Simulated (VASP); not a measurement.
Bi: single point with BLYP

The system is Bi.

```
Bi
1.0
     3.47566    0.00000    0.00000
    -1.73783    3.01001    0.00000
     0.00000    0.00000    5.76856
Bi
2
Direct
  0.33333 0.66667 0.25000
  0.66667 0.33333 0.75000
```

This isn't the form of Bi at room conditions, which is rhombohedral.

| Property | Result |
| --- | --- |
| Program | VASP 6.6.1 |
| Task | single point |
| Functional | BLYP |
| Potentials or basis | VASP PAW PBE potentials, release 64 (Bi_d) |
| Cutoff | 520 eV |
| k mesh | 11 × 11 × 6 |
| Occupations | fermi-dirac, width 0.1 eV |
| Spin | no spin polarisation |

```json
{
  "Pressure": "7.3 GPa",
  "Band gap on the k mesh": "zero (bands 15 and 16 overlap by 6.74 eV)"
}
```

Stress tensor (GPa, compression positive):
```
7.33 0.00 0.00
0.00 7.33 0.00
0.00 0.00 7.24
```

Levels at points of the mesh, in eV from the Fermi level:
```tsv
k point	band 11	band 12	band 13	band 14	band 15	band 16	band 17	band 18	band 19	band 20
(0.00, 0.00, 0.00)	-13.88	-11.04	-5.44	3.49	3.49	4.81	5.04	5.04	7.59	8.57
(0.00, 0.00, 0.50)	-12.84	-12.84	-1.25	-1.25	4.22	4.22	4.22	4.22	8.44	8.44
```

Wall time 35 s on 1 thread of Intel(R) Xeon(R) 6975P-C (Granite Rapids), on a shared host, peak memory 0.22 GiB.

Caveat: the cell stands under pressure; the PAW data sets were made with another functional, which shifts forces and pressure a little; spin-orbit coupling is left out, which moves the levels of the heavy elements.
